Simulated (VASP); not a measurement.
Here is a VASP 6.6.1 calculation.

The input INCAR:

```
ALGO = Normal
EDIFF = 1E-6
ENCUT = 600
GGA = PE
GGA_COMPAT = F
ISIF = 2
ISMEAR = 0
LASPH = T
LCHARG = T
LELF = T
LREAL = F
LVHAR = T
LWAVE = F
NBANDS = 28
NELM = 120
PREC = Accurate
SIGMA = 0.15
```

Contents of KPOINTS:

```
k-points
0
Gamma
  3 3 3
```

File POSCAR:

```
MgGa2O2
1.0
    0.0000000000      2.9333601890      4.8473874051
    2.7283217941      0.0000000000      4.8473874051
    2.7283217941      2.9333601890      0.0000000000
Mg Ga O
1 2 2
Direct
    0.6799814249      0.6799814249      0.3200185751
    0.7234402761      0.1735053509      0.8264946491
    0.1735053509      0.7234402761      0.2765597239
    0.0942243291      0.0942243291      0.4057756709
    0.5942243291      0.5942243291      0.9057756709
```

Potentials or basis: VASP PAW PBE potentials, release 64 (Mg, Ga_d, O).

The run is started by

```sh
$ cat potpaw_PBE.64/Mg/POTCAR potpaw_PBE.64/Ga_d/POTCAR potpaw_PBE.64/O/POTCAR > POTCAR
$ mpirun -np 1 vasp_std > vasp.out
```

Task: Estimate the pressure.

Result: -0.1 GPa.

Task: Estimate the band gap on the k mesh.

Result: Zero (bands 20 and 21 overlap by 0.75 eV).

Stress tensor (GPa, compression positive):
```
 0.29  0.00  0.00
 0.00 -0.56  0.00
 0.00  0.00 -0.07
```

Caveat: the k points lie up to 0.57 Å⁻¹ apart, too coarse for converged energies and pressures of a metal.

Time and hardware: the PBE single point behind this (5 atoms in its input) needed 31 s of wall time on one MPI rank of Intel Xeon 8481C. The host was shared with other jobs, which can slow a run.
